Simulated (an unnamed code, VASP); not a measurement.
# One calculation of CdI2, two programs

File INCAR:

```
SYSTEM = CdI2
ALGO = Normal ; EDIFF = 1E-6
ENCUT = 500 ; GGA = PE
GGA_COMPAT = .False. ; ISIF = 2
ISMEAR = 0 ; LASPH = .True.
LCHARG = .True. ; LELF = .True.
LREAL = .False. ; LVHAR = .True.
LWAVE = .False. ; NBANDS = 20
NELM = 120 ; PREC = Accurate
SIGMA = 0.01
```

Contents of KPOINTS:

```
k-points
0
Gamma
  6 6 4
  0 0 0
```

File POSCAR:

```
CdI2
1.0
    4.2440000000      0.0000000000      0.0000000000
   -2.1220000000      3.6754120000      0.0000000000
    0.0000000000      0.0000000000      6.8590000000
Cd I
1 2
Direct
    0.0000000000      0.0000000000      0.0000000000
    0.3333333333      0.6666666667      0.2492000000
    0.6598647081      0.3197294163      0.7508000000
```

Input for the unnamed code:

```yaml
crystal:
  lattice:
    - [4.244, 0.0, 0.0]
    - [-2.122, 3.675412, 0.0]
    - [0.0, 0.0, 6.859]
  atoms:
    - { symbol: Cd, position: [0.0, 0.0, 0.0] }
    - { symbol: I, position: [0.3333333333333333, 0.6666666666666666, 0.2492] }
    - { symbol: I, position: [0.6598647081379357, 0.3197294162758715, 0.7508] }
basis:
  ecutwfc: 550.0
kpoints:
  mp_grid:
    grid: [6, 6, 4]
hamiltonian:
  xc: pbe
scf:
  convergence:
    dr2_threshold: 1.0e-10
  occupations:
    method: fixed
output:
  forces: true
```

Alike in both runs: task single point; functional PBE; k mesh 6 × 6 × 4; no spin polarisation.

|  | VASP | unnamed code |
| --- | --- | --- |
| version | VASP 6.6.1 | unnamed code |
| potentials or method | VASP PAW PBE potentials, release 64 (Cd, I), cutoff 500 eV | plane waves, PAW |
| occupations | gaussian, width 0.01 eV | fixed |
| valence electrons in the cell | 26 | 54 |

|  | VASP | unnamed code | unnamed code less VASP |
| --- | --- | --- | --- |
| rms of the force components (eV/Å) | 0.074 | 0.065 | -0.0096 |

Atom by atom the forces differ by 0.010 eV/Å (rms over components). VASP's potentials hold 26 valence electrons a cell and the unnamed code's 54, so a difference there can come from the potentials and not from the codes.

Spin-orbit coupling is off throughout.
